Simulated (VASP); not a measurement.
Runs of VASP 6.6.1 on TiAl3. The structure is that of space group I4/mmm (No. 139), or close to it. The cells are those of the table. 

| cell | gap on the mesh (eV) | pressure (GPa) |
| --- | --- | --- |
| a = 3.824, b = 3.824, c = 8.564 Å, 8 atoms | none | (a) |
| a = 3.748, b = 3.748, c = 8.630 Å, 8 atoms | none | 4.0 |
| a = 3.748, b = 3.748, c = 8.667 Å, 8 atoms | none | 3.5 |
| a = 3.824, b = 3.824, c = 8.478 Å, 8 atoms | none | 1.1 |

Alike in all rows: task single point; level r2SCAN; potentials or basis VASP PAW PBE potentials, release 64 (Ti_sv, Al); no spin polarisation; k mesh 10 × 10 × 4; cutoff (eV) 520; smearing gaussian 0.1 eV.

Question: Estimate the missing entries.

Answer: (a) -0.1.

Caveats: the PAW data sets were made with another functional, which shifts forces and pressure a little; the stress differs along the axes, from -0 to 6 GPa (at least some runs); the stress differs along the axes, from -1 to 6 GPa (at least some runs).

A gap of «none» marks levels without a gap at the run's occupations.

Run times: 4 timed runs behind this (r2SCAN single point; inputs of 8 atoms) took 4.6 to 7 min of wall time each, on one MPI rank of Intel Xeon 6975P-C (Granite Rapids). Launch command: `mpirun -np 1 vasp_std > vasp.out`. The hosts were shared, so the times are rough.
